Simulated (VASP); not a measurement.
# Al (Fm-3m) in VASP: single point with LDA

Aim: the single point of Al with LDA.

All numbers are computed with VASP 6.6.1; they aren't measurements. Logs are shortened: lines on timing, memory, paths and dates and some standing lists are left out, and cuts for length are marked.

## 1. The cell of the first run

Symmetry: Fm-3m, No. 225, cubic system. Conventional cell: a = 3.983 Å, b = 3.983 Å, c = 3.983 Å, α = 90.00°, β = 90.00°, γ = 90.00°. Within 3.7 Å of Al (site symmetry m-3m) lie 12 Al at 2.82 Å.

## 2. Single point, LDA

Input file INCAR:

```
PREC     = Accurate       # precision mode
ENCUT    = 500            # plane-wave cutoff, eV
EDIFF    = 1E-6           # SCF threshold, eV
ISMEAR   = -1             # smearing method
SIGMA    = 0.08           # smearing width, eV
LREAL    = False          # projectors in reciprocal space
LASPH    = True           # aspherical terms in the spheres
NELM     = 120            # most SCF steps
ALGO     = Normal         # electronic algorithm
ISIF     = 2              # what is computed and relaxed
LWAVE    = False          # write WAVECAR
LCHARG   = False          # write CHGCAR
GGA      = CA             # functional
NBANDS   = 8              # bands
GGA_COMPAT= False
```

Input file KPOINTS:

```
regular mesh
0
Gamma
  19 19 19
```

Input file POSCAR:

```
Al
1.0
    0.0000000000      1.9915896829      1.9915896829
    1.9915896829      0.0000000000      1.9915896829
    1.9915896829      1.9915896829      0.0000000000
Al
1
Direct
    0.0000000000      0.0000000000      0.0000000000
```

Potentials or basis: VASP PAW LDA potentials, release 64 (Al).

Command:

```console
> cat potpaw_LDA.64/Al/POTCAR > POTCAR
> mpirun -np 1 vasp_std > vasp.out
```

OUTCAR:

```text
PREC = Accurate
   ENCUT = 500
   EDIFF = 1E-6
   ISMEAR = -1
   LREAL = False
   LASPH = True
   NELM = 120
   ISIF = 2
   GGA = CA

 ion  position               nearest neighbor table
   1  0.000  0.000  0.000-

  LATTYP: Found a face centered cubic cell.
 ALAT       =     3.9831793658

  Lattice vectors:

 A1 = (   0.0000000000,   1.9915896829,   1.9915896829)
 A2 = (   1.9915896829,   0.0000000000,   1.9915896829)
 A3 = (   1.9915896829,   1.9915896829,   0.0000000000)

Analysis of symmetry for initial positions (statically):
=====================================================================
 Subroutine PRICEL returns:
 Original cell was already a primitive cell.

 Routine SETGRP: Setting up the symmetry group for a
 face centered cubic supercell.

 Subroutine GETGRP returns: Found 48 space group operations
 (whereof 48 operations were pure point group operations)
 out of a pool of 48 trial point group operations.

The static configuration has the point symmetry O_h .

Analysis of symmetry for dynamics (positions and initial velocities):
=====================================================================
 Subroutine PRICEL returns:
 Original cell was already a primitive cell.

 Routine SETGRP: Setting up the symmetry group for a
 face centered cubic supercell.

 Subroutine GETGRP returns: Found 48 space group operations
 (whereof 48 operations were pure point group operations)
 out of a pool of 48 trial point group operations.

The dynamic configuration has the point symmetry O_h .

 Subroutine INISYM returns: Found 48 space group operations
 (whereof 48 operations are pure point group operations),
 and found     1 'primitive' translations

----------------------------------------------------------------------------------------

                                     Primitive cell

  volume of cell :      15.7990

  direct lattice vectors                    reciprocal lattice vectors
     0.000000000  1.991589683  1.991589683    -0.251055729  0.251055729  0.251055729
     1.991589683  0.000000000  1.991589683     0.251055729 -0.251055729  0.251055729
     1.991589683  1.991589683  0.000000000     0.251055729  0.251055729 -0.251055729

  length of vectors
     2.816533140  2.816533140  2.816533140     0.434841278  0.434841278  0.434841278

[... 77 lines left out ...]
   NELM   =    120;   NELMIN=  2; NELMDL= -5     # of ELM steps
   EDIFF  = 0.1E-05   stopping-criterion for ELM
   LREAL  =      F    real-space projection
   EDIFFG = 0.1E-04   stopping-criterion for IOM
   NSW    =      0    number of steps for IOM
   IBRION =     -1    ionic relax: 0-MD 1-quasi-New 2-CG
   NFREE  =      0    steps in history (QN), initial steepest desc. (CG)
   ISIF   =      2    stress and relaxation
   ISYM   =      2    0-nonsym 1-usesym 2-fastsym
   POTIM  = 0.5000    time-step for ionic-motion
   TEBEG  =    0.0;   TEEND  =   0.0 temperature during run
   PSTRESS=    0.0 pullay stress
   NELECT =       3.0000    total number of electrons
   NUPDOWN=      -1.0000    fix difference up-down
   EMIN   =  10.00;   EMAX   =-10.00  energy-range for DOS
   EFERMI =   0.00;   METHOD = LEGACY
   ISMEAR =    -1;   SIGMA  =   0.08  broadening in eV -4-tet -1-fermi 0-gaus
   EFERMI_NEDOS =   21; number of points for ismear=-14 and -15
   IALGO  =     38    algorithm
   IMIX   =      4    mixing-type and parameters
     AMIX     =   0.40;   BMIX     =  1.00
     AMIX_MAG =   1.60;   BMIX_MAG =  1.00
  volume/ion in A,a.u.               =      15.80       106.62
  Fermi-wavevector in a.u.,A,eV,Ry     =   0.940962  1.778160 12.046725  0.885409
  Thomas-Fermi vector in A             =   2.068426
   LORBIT       =      0    0 simple, 1 ext, 2 COOP (PROOUT), +10 PAW based schemes
   GGA     = CA    functional components
   LHFCALC =     F    Hartree Fock is set to
   AEXX    =    0.0000 exact exchange contribution
   IVDW    =     0    specifies the selected vdW correction
   LEPSILON=     F    determine dielectric tensor
   LRPA    =     F    only Hartree local field effects (RPA)
 non-spin polarized calculation
  energy-cutoff  :      500.00
  volume of cell :       15.80
 maximum number of plane-waves:       415
 NGX is ok and might be reduce to    24

 number of electron       3.0000000 magnetization

 Free energy of the ion-electron system (eV)
  ---------------------------------------------------
  ext. energy  EPLUGINS =         0.00000000
  ---------------------------------------------------
  free energy    TOTEN  =        -4.19238624 eV

  energy without entropy =       -4.18200263  energy(sigma->0) =       -4.18719444

 E-fermi :   8.2630     XC(G=0): -10.5054

 val. band max:        8.2524786203   @ k =  -0.4211   0.3684   0.0000
 cond. band min:       8.2998193490   @ k =  -0.3684   0.4211   0.1579
 fundamental gap:      0.0473407287
 Fermi energy:         8.2629721924

 k-point     1 :       0.0000    0.0000    0.0000
  band No.  band energies     occupation
      1      -3.1533      2.00000
      2      21.0571      0.00000
      3      21.0571      0.00000
      4      21.0571      0.00000
      5      22.7149      0.00000
      6      22.7149      0.00000
      7      22.7149      0.00000
      8      25.1800      0.00000
[... 243 lines left out ...]
 k-point    24 :      -0.2632    0.0526    0.0000
  band No.  band energies     occupation
      1      -0.9036      2.00000
      2      10.6761      0.00000
      3      17.7039      0.00000
      4      20.4490      0.00000
      5      21.7128      0.00000
      6      23.1436      0.00000
      7      23.5463      0.00000
      8      27.2807      0.00000

 [... further k-points ...]

------------------------ aborting loop because EDIFF is reached ----------------------------------------

  FORCE on cell =-STRESS in cart. coord.  units (eV):
  Direction    XX          YY          ZZ          XY          YZ          ZX
  --------------------------------------------------------------------------------------
  -------------------------------------------------------------------------------------
  Total        0.0094666      0.0094666      0.0094666      0.0000000      0.0000000     -0.0000000
  in kB        0.9600061      0.9600061      0.9600061      0.0000000      0.0000000     -0.0000000
  external PRESSURE =       0.9600061 kB  Pullay stress =       0.0000000 kB

 VOLUME and BASIS-vectors are now :
 -----------------------------------------------------------------------------
  energy-cutoff  :      500.00
  volume of cell :       15.80
      direct lattice vectors                 reciprocal lattice vectors
     0.000000000  1.991589683  1.991589683    -0.251055729  0.251055729  0.251055729
     1.991589683  0.000000000  1.991589683     0.251055729 -0.251055729  0.251055729
     1.991589683  1.991589683  0.000000000     0.251055729  0.251055729 -0.251055729

 POSITION                                       TOTAL-FORCE (eV/Angst)
 -----------------------------------------------------------------------------------
      0.00000      0.00000      0.00000         0.000000      0.000000     -0.000000
 -----------------------------------------------------------------------------------
    total drift:                               -0.000000      0.000000      0.000000

  FREE ENERGIE OF THE ION-ELECTRON SYSTEM (eV)
  ---------------------------------------------------
  free  energy   TOTEN  =        -4.1923862384 eV

  energy  without entropy=       -4.1820026318  energy(sigma->0) =       -4.18719444
```

OSZICAR:

```text
N       E                     dE             d eps       ncg     rms          rms(c)
DAV:   1    -0.290522142843E+01   -0.29052E+01   -0.90731E+02  3560   0.202E+02
DAV:   2    -0.421628803524E+01   -0.13111E+01   -0.12358E+01  4952   0.183E+01
DAV:   3    -0.422226878220E+01   -0.59807E-02   -0.59754E-02  4360   0.135E+00
DAV:   4    -0.422227905700E+01   -0.10275E-04   -0.10274E-04  5696   0.508E-02
DAV:   5    -0.422227906645E+01   -0.94423E-08   -0.94636E-08  4360   0.808E-04    0.144E+00
DAV:   6    -0.420415833548E+01    0.18121E-01   -0.23619E-03  4792   0.193E-01    0.810E-01
DAV:   7    -0.419241091284E+01    0.11747E-01   -0.59325E-03  4600   0.302E-01    0.168E-01
DAV:   8    -0.419238646287E+01    0.24450E-04   -0.18607E-05  5184   0.275E-02    0.151E-02
DAV:   9    -0.419238623839E+01    0.22448E-06   -0.13373E-07  4880   0.178E-03
   1 F= -.41923862E+01 E0= -.41871944E+01  d E =-.103836E-01
```

Wall time 12 s (1 thread of Intel Xeon 8481C, shared host); peak memory 0.14 GiB.

Results:

```
Free energy            : -4.1924 eV
Pressure               : 0.1 GPa
Band gap on the k mesh : zero (an odd number of electrons rules out a gap without spin polarisation)
```

Levels at points of the mesh, in eV from the Fermi level:
| k point | band 1 | band 2 | band 3 | band 4 |
| --- | --- | --- | --- | --- |
| (0.00, 0.00, 0.00) | -11.42 | 12.79 | 12.79 | 12.79 |

The gap in the log of VASP goes by the Fermi energy; the results here count the filled bands.